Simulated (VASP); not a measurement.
A run of VASP 6.6.1 is set up as follows.

File INCAR:

```
PREC = Accurate ; ENCUT = 520
EDIFF = 1E-6 ; ISMEAR = 0
SIGMA = 0.05 ; LREAL = F
LASPH = T ; NELM = 60
ALGO = Normal ; ISIF = 2
LWAVE = F ; LCHARG = T
GGA = PE ; LELF = T
LVHAR = T ; NBANDS = 55
```

File KPOINTS:

```
regular mesh
0
Gamma
  6 6 6
```

The input POSCAR:

```
Ga2O3
1.0
    2.5287245564      1.4599598033      4.5410352127
   -2.5287245564      1.4599598033      4.5410352127
    0.0000000000     -2.9199196066      4.5410352127
Ga O
4 6
Direct
    0.3336239541      0.3564556330      0.3648126074
    0.1218864463      0.1447181252      0.1530750996
    0.6218864463      0.6447181252      0.6530750996
    0.8336239541      0.8564556330      0.8648126074
    0.5531733332      0.9468266668      0.2500000000
    0.2500000000      0.5531733332      0.9468266668
    0.9468266668      0.2500000000      0.5531733332
    0.4468266668      0.0531733332      0.7500000000
    0.7500000000      0.4468266668      0.0531733332
    0.0531733332      0.7500000000      0.4468266668
```

Potentials or basis: VASP PAW PBE potentials, release 64 (Ga_d, O).

Run with:

```console
$ cat potpaw_PBE.64/Ga_d/POTCAR potpaw_PBE.64/O/POTCAR > POTCAR
$ mpirun -np 1 vasp_std > vasp.out
```

(1) What does it give for the band gap on the k mesh?

(2) Estimate the pressure.

(3) Predict the largest force.

Results:

(1) 2.37 eV (least direct gap 2.58 eV).

(2) 1.9 GPa.

(3) 1.006 eV/Å.

Caveat: the cell differs from its parent crystal (all Ga atoms moved -0.100 Å, as atom 1 along Cartesian [1 1 1]); forces of over 1 eV/Å act on the atoms, so gaps and moduli don't describe the material at rest.

The PBE single point behind this (10 atoms in its input) took 13 min of wall time on one MPI rank of Intel Xeon Platinum 8259CL (Skylake/Cascade Lake). The host was shared, so the time is rough.
